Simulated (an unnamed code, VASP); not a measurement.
## Zr2NF2 in VASP and in the unnamed code

```
CELL_PARAMETERS angstrom
3.18660 0.00000 0.00000
-1.59330 2.75967 0.00000
0.00000 0.00000 34.00000
ATOMIC_POSITIONS crystal
Zr 0.33333 0.66667 0.53924
Zr 0.66667 0.33333 0.46076
N 0.00000 0.00000 0.50000
F 0.00000 0.00000 0.57996
F 0.00000 0.00000 0.42004
```

Change from the starting cell: biaxial strain +0.020, atoms relaxed.

Alike in both runs: functional PBE; dispersion D3(BJ); k mesh 15 × 15 × 1; occupations gaussian, width 0.1 eV; no spin polarisation.

The unnamed code relaxed the structure, and its values are those at the end. VASP's run is a single point on that final structure, the one shown.

|  | VASP | unnamed code |
| --- | --- | --- |
| version | VASP 6.6.1 | unnamed code |
| potentials or method | VASP PAW PBE potentials, release 64 (Zr_sv, N, F), cutoff 520 eV | scalar-relativistic, plane waves, PAW |
| valence electrons in the cell | 43 | 43 |

The unnamed code gave:

| Item | Value |
| --- | --- |
| gap on the k mesh at the Fermi level (eV) | none |
| rms of the force components (eV/Å) | 0.000 |

Problem. Estimate VASP's values.

Solution. gap on the k mesh at the Fermi level (eV): none; rms of the force components (eV/Å): 0.008.

A gap of «none» marks a metal or a gap that the smearing closes. The unnamed code's warnings: stress scf threshold loose.
